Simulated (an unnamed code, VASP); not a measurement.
## CsH in VASP and in the unnamed code

```
Cs H
1.0
     0.00000    3.18800    3.18800
     3.18800    0.00000    3.18800
     3.18800    3.18800    0.00000
Cs H
1 1
Direct
  0.04901 0.04901 0.95099
  0.50000 0.50000 0.50000
```

Change from the starting cell: all Cs atoms moved +0.312 Å, as atom 1 along Cartesian [0 0 1].

Alike in both runs: task single point; functional LDA; k mesh 8 × 8 × 8; occupations gaussian, width 0.05 eV; no spin polarisation.

|  | VASP | unnamed code |
| --- | --- | --- |
| version | VASP 6.6.1 | unnamed code |
| potentials or method | VASP PAW LDA potentials, release 64 (Cs_sv, H) | scalar-relativistic, plane waves, PAW |
| plane-wave cutoff (eV) | 520 | 420 |
| valence electrons in the cell | 10 | 10 |

VASP gave:

| Item | Value |
| --- | --- |
| gap on the k mesh at the Fermi level (eV) | 2.03 |
| least direct gap on the mesh (eV) | 2.03 |
| pressure (GPa) | -1.0 |
| traceless stress, the component that is largest in VASP (GPa) | 0.65 |
| rms of the force components (eV/Å) | 0.107 |

Q: What did the unnamed code give for the same quantities?

A: gap on the k mesh at the Fermi level (eV): 2.04; least direct gap on the mesh (eV): 2.04; pressure (GPa): -1.0; traceless stress, the component that is largest in VASP (GPa): 0.63; rms of the force components (eV/Å): 0.105.

LDA's correlation is that of Perdew and Zunger in VASP and of Perdew and Wang (1992) in the unnamed code. Atom by atom the forces differ by 0.002 eV/Å (rms over components).

Neither program's run includes spin-orbit coupling.

How long it took:

|  | VASP | unnamed code |
| --- | --- | --- |
| wall time | not given | 3.2 s |
| run on | 1 core | 1 thread |
| processor | AMD EPYC 7R13 (Zen 3) | virtual AMD Turin (Zen 5) |
| launch command | `mpirun -np 1 vasp_std > vasp.out` | `dft run input.yaml --threads 1 --pin off --max-ram 2560MiB --backend cpu --events-out ev --progress --plain --runs-dir out` |

Each time is that of a single run on a host shared with other jobs, which can slow it. A run may also have computed things that aren't shown. The unnamed code was a development build.
